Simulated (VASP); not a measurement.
A run of VASP 6.6.1 is set up as follows.

File INCAR:

```
ALGO = Normal
EDIFF = 1E-7
ENCUT = 520
GGA = PE
ISIF = 2
ISMEAR = 0
LASPH = True
LCHARG = False
LREAL = False
LWAVE = False
NBANDS = 30
NELM = 60
PREC = Accurate
SIGMA = 0.1
```

Contents of KPOINTS:

```
k-points
0
Gamma
  4 4 2
```

The input POSCAR:

```
As
1.0
   -2.9048385124      2.9048385124      2.9048385124
    2.9048385124     -2.9048385124      2.9048385124
    5.8096770248      5.8096770248      0.0000000000
As
8
Direct
    0.0364741947      0.0364741947      0.0364741947
    0.5364741947      0.5364741947      0.5364741947
    0.2864741947      0.7864741947      0.2135258053
    0.7864741947      0.2864741947      0.7135258053
    0.7500000000      0.1770516105      0.2500000000
    0.2500000000      0.6770516105      0.7500000000
    0.4270516105      0.5000000000      1.0000000000
    0.9270516105      0.0000000000      0.5000000000
```

Potentials or basis: VASP PAW PBE potentials, release 64 (As).

Run with:

```sh
$ cat potpaw_PBE.64/As/POTCAR > POTCAR
$ mpirun -np 1 vasp_std > vasp.out
```

(1) What does it give for the largest force?

(2) Predict the pressure.

## Answers

(1) 0.127 eV/Å.

(2) 0.1 GPa.

Time and hardware: the PBE single point behind this (8 atoms in its input) took 54 s on one MPI rank of AMD EPYC 9R45 (Zen 5). The host was shared with other jobs, which can slow a run.
